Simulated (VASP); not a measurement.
Input of a VASP 6.6.1 run:

Contents of POSCAR:

```
ZrO2
1.0
    0.0000000000      2.4683721782      2.4683721782
    2.4683721782      0.0000000000      2.4683721782
    2.4683721782      2.4683721782      0.0000000000
Zr O
1 2
Direct
    0.0000000000      0.0000000000      0.0000000000
    0.2500000000      0.2500000000      0.2500000000
    0.7500000000      0.7500000000      0.7500000000
```

File INCAR.step1:

```
ALGO = Normal ; EDIFF = 1E-5
ENCUT = 660 ; GGA = PE
GGA_COMPAT = F ; ISMEAR = 0
LASPH = T ; LCHARG = F
LMAXMIX = 4 ; LREAL = F
LSORBIT = T ; LWAVE = T
MAGMOM = 0 0 0 0 0 0 0 0 0 ; NBANDS = 37
NELM = 200 ; PREC = Accurate
SIGMA = 0.01
```

INCAR.step2

```
ALGO = Normal ; EDIFF = 1E-6
ENCUT = 660 ; GGA_COMPAT = F
ISIF = 2 ; ISMEAR = 0
ISTART = 1 ; LASPH = T
LCHARG = F ; LMAXMIX = 4
LMIXTAU = T ; LORBIT = 11
LORBMOM = T ; LREAL = F
LSORBIT = T ; LWAVE = F
MAGMOM = 0 0 0 0 0 0 0 0 0 ; METAGGA = R2SCAN
NBANDS = 37 ; NELM = 200
PREC = Accurate ; SIGMA = 0.01
```

The input KPOINTS:

```
k-points
0
Gamma
  8 8 8
```

Potentials or basis: VASP PAW PBE potentials, release 64 (Zr_sv, O).

Launch:

```console
$ cat potpaw_PBE.64/Zr_sv/POTCAR potpaw_PBE.64/O/POTCAR > POTCAR
$ cp INCAR.step1 INCAR
$ mpirun -np 1 vasp_ncl > vasp.out
$ cp INCAR.step2 INCAR
$ mpirun -np 1 vasp_ncl > vasp.out
```

Task: What does it give for the pressure?

Result: 28.6 GPa.

Task: What does it give for the net moment?

Result: 0.00 μB per cell.

Moments on the atoms (μB; x, y, z):
```
Zr  0.00 0.00 0.00
O   0.00 0.00 0.00
O   0.00 0.00 0.00
```

Caveat: the cell differs from its parent crystal (strain -3.0%); the cell stands under pressure; the PAW data sets were made with another functional, which shifts forces and pressure a little.

Time and hardware: the r2SCAN single point with spin-orbit coupling behind this (3 atoms in its input) needed 17 min (wall time) on one MPI rank of virtual AMD Turin. The host was shared, so the time is rough.
